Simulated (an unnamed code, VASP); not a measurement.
ZnO in VASP and in the unnamed code

INCAR

```
SYSTEM = ZnO
PREC = Accurate
ENCUT = 600
EDIFF = 1E-6
ISMEAR = 0
SIGMA = 0.05
LREAL = .False.
LASPH = .True.
NELM = 120
ALGO = Normal
ISIF = 2
LWAVE = .False.
LCHARG = .True.
GGA = PE
LELF = .True.
LVHAR = .True.
NBANDS = 26
GGA_COMPAT = .False.
```

File KPOINTS:

```
Automatic mesh
0
Gamma
  12 12 8
  0 0 0
```

Contents of POSCAR:

```
ZnO
1.0
    3.2493988647      0.0000000000      0.0000000000
   -1.6246994323      2.8140619638      0.0000000000
    0.0000000000      0.0000000000      5.2038002255
Zn O
2 2
Direct
    0.3333333333      0.6666666667      0.0000000000
    0.6666666667      0.3333333333      0.5000000000
    0.3333333333      0.6666666667      0.3821000000
    0.6666666667      0.3333333333      0.8821000000
```

Input for the unnamed code:

```yaml
crystal:
  lattice:
    - [3.2493988647, 0.0, 0.0]
    - [-1.6246994323, 2.8140619638, 0.0]
    - [0.0, 0.0, 5.2038002255]
  atoms:
    - { symbol: Zn, position: [0.3333333333, 0.6666666667, 0.0] }
    - { symbol: Zn, position: [0.6666666667, 0.3333333333, 0.5] }
    - { symbol: O, position: [0.3333333333, 0.6666666667, 0.3821] }
    - { symbol: O, position: [0.6666666667, 0.3333333333, 0.8821] }
basis:
  ecutwfc: 420
  ecutrho_ratio: 4
kpoints:
  mp_grid: { grid: [12, 12, 8] }
hamiltonian:
  xc: pbe
scf:
  occupations: { method: gaussian, width: 0.05 }
output:
  forces: true
  stress: true
  eigenvalues: true
```

Alike in both runs: task single point; functional PBE; k mesh 12 × 12 × 8; occupations gaussian, width 0.05 eV; no spin polarisation.

|  | VASP | unnamed code |
| --- | --- | --- |
| version | VASP 6.6.1 | unnamed code |
| potentials or method | VASP PAW PBE potentials, release 64 (Zn, O) | scalar-relativistic, plane waves, PAW |
| plane-wave cutoff (eV) | 600 | 420 |
| valence electrons in the cell | 36 | 36 |

The unnamed code gave:

```
gap on the k mesh at the Fermi level (eV)                     : 0.80
least direct gap on the mesh (eV)                             : 0.80
pressure (GPa)                                                : 4.9
traceless stress, the component that is largest in VASP (GPa) : 0.21
rms of the force components (eV/Å)                            : 0.018
```

Q: Estimate VASP's values.

A: gap on the k mesh at the Fermi level (eV): 0.79; least direct gap on the mesh (eV): 0.79; pressure (GPa): 5.9; traceless stress, the component that is largest in VASP (GPa): 0.17; rms of the force components (eV/Å): 0.019.

Atom by atom the forces differ by 0.001 eV/Å (rms over components).

Cost of the runs:

|  | VASP | unnamed code |
| --- | --- | --- |
| wall time | not given | 1.6 s |
| run on | 1 core | 4 threads |
| processor | Intel Xeon 8259CL | Intel Xeon Platinum 8488C (Sapphire Rapids) |
| launch command | `mpirun -np 1 vasp_std > vasp.out` | `dft run input.yaml --threads 4 --pin off --max-ram 9216MiB --backend cpu --events-out ev --progress --plain --runs-dir out` |

Each run was timed once on a shared host, so it is rough. A time includes anything else that the run computed. The unnamed code was a development build. These times show the scale of the cost.
